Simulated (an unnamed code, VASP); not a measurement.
Al2InN3 in VASP and in the unnamed code

Contents of INCAR:

```
PREC = Accurate
ENCUT = 520
EDIFF = 1E-6
ISMEAR = 0
SIGMA = 0.01
LREAL = F
LASPH = T
NELM = 100
ALGO = Normal
ISIF = 2
LWAVE = F
LCHARG = T
GGA = PE
LELF = T
LVHAR = T
NBANDS = 26
```

File KPOINTS:

```
regular mesh
0
Gamma
  9 9 4
```

Contents of POSCAR:

```
Al2InN3
1.0
    3.2866108853      0.0000000000      0.0000000000
   -1.6433054426      2.8462885190      0.0000000000
    0.0000000000      0.0000000000      8.1628776713
Al In N
2 1 3
Direct
    0.0000000000      0.0000000000     -0.0103618362
    0.6666666667      0.3333333333      0.6797713271
    0.3333333333      0.6666666667      0.3363810615
    0.6666666667      0.3333333333      0.9150980303
    0.3333333333      0.6666666667      0.6081832441
    0.0000000000      0.0000000000      0.2209281732
```

Input for the unnamed code:

```yaml
crystal:
  lattice:
    - [3.2866108853, 0.0, 0.0]
    - [-1.6433054426, 2.846288519, 0.0]
    - [0.0, 0.0, 8.1628776713]
  atoms:
    - { symbol: Al, position: [0.0, 0.0, -0.0103618362] }
    - { symbol: Al, position: [0.6666666667, 0.3333333333, 0.6797713271] }
    - { symbol: In, position: [0.3333333333, 0.6666666667, 0.3363810615] }
    - { symbol: "N", position: [0.6666666667, 0.3333333333, 0.9150980303] }
    - { symbol: "N", position: [0.3333333333, 0.6666666667, 0.6081832441] }
    - { symbol: "N", position: [0.0, 0.0, 0.2209281732] }
kpoints:
  mp_grid: { grid: [9, 9, 4] }
hamiltonian:
  xc: pbe
scf:
  occupations: { method: fixed }
  n_extra_bands: 5
output:
  forces: true
  stress: true
  eigenvalues: true
```

Alike in both runs: task single point; functional PBE; k mesh 9 × 9 × 4; no spin polarisation.

|  | VASP | unnamed code |
| --- | --- | --- |
| version | VASP 6.6.1 | unnamed code |
| potentials or method | VASP PAW PBE potentials, release 64 (Al, In_d, N) | plane waves, PAW |
| plane-wave cutoff (eV) | 520 | 420 |
| occupations | gaussian, width 0.01 eV | fixed |
| valence electrons in the cell | 34 | 34 |

The unnamed code gave:

```
gap on the k mesh at the Fermi level (eV)                     : 0.98
pressure (GPa)                                                : -4.6
traceless stress, the component that is largest in VASP (GPa) : -0.20
rms of the force components (eV/Å)                            : 0.047
```

Problem. Which values does VASP return?

Solution. gap on the k mesh at the Fermi level (eV): 0.96; pressure (GPa): -4.7; traceless stress, the component that is largest in VASP (GPa): -0.23; rms of the force components (eV/Å): 0.049.

Atom by atom the forces differ by 0.009 eV/Å (rms over components).

Run times:

|  | VASP | unnamed code |
| --- | --- | --- |
| wall time | not given | 3.1 s |
| run on | 1 core | 2 threads |
| processor | Intel Xeon 6975P-C | Arm Neoverse V2 |
| launch command | `mpirun -np 1 vasp_std > vasp.out` | `dft run input.yaml --threads 2 --pin off --max-ram 3686MiB --backend cpu --events-out ev --progress --plain --runs-dir out` |

Each time is that of a single run on a shared host, so it is rough. A run may also have computed things that aren't shown. The unnamed code was a development build.
